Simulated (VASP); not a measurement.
# Co: single point with BLYP

Crystal: Co.

```xyz
1
Lattice="0.0000 1.6813 1.6813 1.6813 0.0000 1.6813 1.6813 1.6813 0.0000" Properties=species:S:1:pos:R:3 pbc="T T T"
Co    0.0000    0.0000    0.0000
```

This isn't the form of Co at room conditions, which is hcp.

```
Program             : VASP 6.6.1
Task                : single point
Functional          : BLYP
Potentials or basis : VASP PAW PBE potentials, release 64 (Co)
Cutoff              : 600 eV
k mesh              : 17 × 17 × 17
Occupations         : fermi-dirac, width 0.1 eV
Spin                : no spin polarisation
```

The pressure is 37.4 GPa and the band gap on the k mesh is zero (an odd number of electrons rules out a gap without spin polarisation).

Levels at points of the mesh, in eV from the Fermi level:
| k point | band 2 | band 3 | band 4 | band 5 | band 6 | band 7 |
| --- | --- | --- | --- | --- | --- | --- |
| (0.00, 0.00, 0.00) | -2.17 | -2.17 | -2.17 | -0.66 | -0.66 | 24.47 |

It took 16 s on 1 thread of Intel(R) Xeon(R) Platinum 8488C (Sapphire Rapids), on a shared host, peak memory 0.13 GiB.

Caveat: the cell stands under pressure; the PAW data sets were made with another functional, which shifts forces and pressure a little; the run has no spin polarisation. Spin polarisation is off, so any magnetic state and its effect on volume and gap are missing.
